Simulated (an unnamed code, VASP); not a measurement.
## CsBr in VASP and in the unnamed code

Contents of POSCAR:

```
CsBr
1.0
    4.3195965033      0.0000000000      0.0000000000
    0.0000000000      4.3195965033      0.0000000000
    0.0000000000      0.0000000000      4.3195965033
Cs Br
1 1
Direct
    0.0000000000      0.0000000000      0.0000000000
    0.5000000000      0.5000000000      0.5000000000
```

INCAR.step1

```
SYSTEM = CsBr
ALGO = Normal ; EDIFF = 1E-5
ENCUT = 400 ; GGA = PE
GGA_COMPAT = .False. ; ISIF = 2
ISMEAR = 0 ; LASPH = .True.
LCHARG = .False. ; LREAL = .False.
LWAVE = .True. ; NBANDS = 15
NELM = 120 ; PREC = Accurate
SIGMA = 0.01
```

Contents of INCAR.step2:

```
SYSTEM = CsBr
AEXX = 1.0 ; AGGAC = 0.0
ALDAC = 0.0 ; ALGO = Normal
EDIFF = 1E-6 ; ENCUT = 400
GGA = PE ; GGA_COMPAT = .False.
ISIF = 2 ; ISMEAR = 0
ISTART = 1 ; LASPH = .True.
LCHARG = .False. ; LHFCALC = .True.
LREAL = .False. ; LWAVE = .False.
NBANDS = 15 ; NELM = 120
PREC = Accurate ; PRECFOCK = Normal
SIGMA = 0.01
```

Contents of KPOINTS:

```
k-points
0
Gamma
  4 4 4
  0 0 0
```

Input for the unnamed code:

```yaml
crystal:
  lattice:
    - [4.3195965033, 0.0, 0.0]
    - [0.0, 4.3195965033, 0.0]
    - [0.0, 0.0, 4.3195965033]
  atoms:
    - { symbol: Cs, position: [0.0, 0.0, 0.0] }
    - { symbol: Br, position: [0.5, 0.5, 0.5] }
kpoints:
  mp_grid: { grid: [4, 4, 4] }
  band_path:
    path: [[0.0, 0.0, 0.0], [0.0, 0.5, 0.0], [0.5, 0.5, 0.0], [0.5, 0.5, 0.5]]
    npoints: 1
hamiltonian:
  xc: hf
scf:
  occupations: { method: fixed }
  n_extra_bands: 4
output:
  forces: true
  stress: true
  eigenvalues: true
```

Alike in both runs: task single point; functional HF; k mesh 4 × 4 × 4; no spin polarisation.

```csv
,VASP,unnamed code
version,VASP 6.6.1,unnamed code
potentials or method,"VASP PAW PBE potentials, release 64 (Cs_sv, Br)","plane waves, PAW"
plane-wave cutoff (eV),400,420
occupations,"gaussian, width 0.01 eV",fixed
valence electrons in the cell,16,16
```

VASP gave:

| Item | Value |
| --- | --- |
| gap on the k mesh at the Fermi level (eV) | 12.31 |
| pressure (GPa) | 2.4 |

Q: Estimate the unnamed code's values.

A: gap on the k mesh at the Fermi level (eV): 12.29; pressure (GPa): 2.7.

VASP's potentials were made for PBE, not for HF. The unnamed code's warnings: stress exchange threshold loose, stress scf threshold loose.

Spin-orbit coupling is off throughout.

How long it took:

- unnamed code: 49 s of wall time on 2 threads (processor not recorded), started by `dft run input.yaml --threads 2 --pin off --max-ram 2211MiB --backend cpu --events-out ev --progress --plain --runs-dir out`.

Each run was timed once on a shared host, so it is rough. A time includes anything else that the run computed. The unnamed code was a development build. These times show the scale of the cost.
